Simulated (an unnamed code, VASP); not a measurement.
**Two plane-wave programs on C10N**

```
C N
1.0
     5.03042    0.00000    0.00000
     0.00000    3.55705    0.00000
     0.00000    0.00000   23.37514
C N
20 2
Direct
  0.25000 0.00000 0.17112
  0.75000 0.00000 0.17112
  0.00000 0.25000 0.17112
  0.50000 0.25000 0.17112
  0.00000 0.50000 0.22492
  0.50000 0.50000 0.22492
  0.25000 0.75000 0.22492
  0.75000 0.75000 0.22492
  0.25000 0.00238 0.27858
  0.75000 0.00238 0.27858
  0.00000 0.24762 0.27858
  0.50000 0.24762 0.27858
  0.00000 0.50947 0.33388
  0.50000 0.50947 0.33388
  0.25000 0.74053 0.33388
  0.75000 0.74053 0.33388
  0.25000 0.02867 0.37968
  0.75000 0.02867 0.37968
  0.00000 0.22133 0.37968
  0.50000 0.22133 0.37968
  0.25000 0.02867 0.50375
  0.25000 0.02867 0.55080
```

Alike in both runs: task single point; functional PBE; dispersion D3(BJ); k mesh 5 × 8 × 1; occupations gaussian, width 0.05 eV; no spin polarisation.

|  | VASP | unnamed code |
| --- | --- | --- |
| version | VASP 6.6.1 | unnamed code |
| potentials or method | VASP PAW PBE potentials, release 64 (C, N) | scalar-relativistic, plane waves, PAW |
| plane-wave cutoff (eV) | 520 | 420 |
| valence electrons in the cell | 90 | 90 |

VASP gave:

```
gap on the k mesh at the Fermi level (eV) : none
rms of the force components (eV/Å)        : 1.185
```

Q: Estimate the unnamed code's values.

A: gap on the k mesh at the Fermi level (eV): none; rms of the force components (eV/Å): 1.137.

Atom by atom the forces differ by 0.313 eV/Å (rms over components). A gap of «none» marks a metal or a gap that the smearing closes.

Noted on VASP's run: the standard files for N, O and F lose accuracy on very short bonds.

Time and hardware:

|  | VASP | unnamed code |
| --- | --- | --- |
| wall time | not given | 28 s |
| run on | 1 core | 2 threads |
| processor | Intel Xeon Platinum 8488C (Sapphire Rapids) | Arm Neoverse V1 |
| launch command | `mpirun -np 1 vasp_std > vasp.out` | `dft run input.yaml --threads 2 --pin off --max-ram 6144MiB --backend cpu --events-out ev --progress --plain --runs-dir out` |

Each run was timed once on a host shared with other jobs, which can slow it. A run may also have computed things that aren't shown. The unnamed code was a development build.
